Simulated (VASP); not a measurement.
CsSnI3, 5 atoms in the cell. It takes space group Pm-3m (No. 221, cubic). Conventional cell: a = 6.298 Å, b = 6.298 Å, c = 6.298 Å, α = 90.00°, β = 90.00°, γ = 90.00°. Cs (site symmetry m-3m) has 12 I at 4.45 Å and 8 Sn at 5.45 Å within 5.8 Å. Within 4.1 Å of Sn (site symmetry m-3m) lie 6 I at 3.15 Å. I (site symmetry 4/mmm) has 2 Sn at 3.15 Å within 4.1 Å. 

```yaml
Program: VASP 6.6.1
Task: relaxation of cell and atoms
Functional: LDA
Potentials_or_basis: VASP PAW LDA potentials, release 64 (Cs_sv, Sn_d, I)
Cutoff: 600 eV
k_mesh: 4 × 4 × 4
Occupations: fermi-dirac, width 0.02 eV
Spin: no spin polarisation
Dipole_correction: no
Further_INCAR_settings: ALGO = Normal; EDIFF = 1e-06; IBRION = 2; EDIFFG = -0.005; NSW = 80; ISIF = 3
```

Potentials or basis: VASP PAW LDA potentials, release 64 (Cs_sv, Sn_d, I).

Run with:

```sh
$ cat potpaw_LDA.64/Cs_sv/POTCAR potpaw_LDA.64/Sn_d/POTCAR potpaw_LDA.64/I/POTCAR > POTCAR
$ mpirun -np 1 vasp_std > vasp.out
```

Hardware: 1 thread of Intel(R) Xeon(R) 6975P-C (Granite Rapids), on a shared host.

Problem. How long does it take, and how much memory?

Solution. Wall time 2.1 min on 1 thread of Intel(R) Xeon(R) 6975P-C (Granite Rapids) (shared host), peak memory 0.34 GiB. Counts: scf iterations 36, k points 10, ion steps 4.
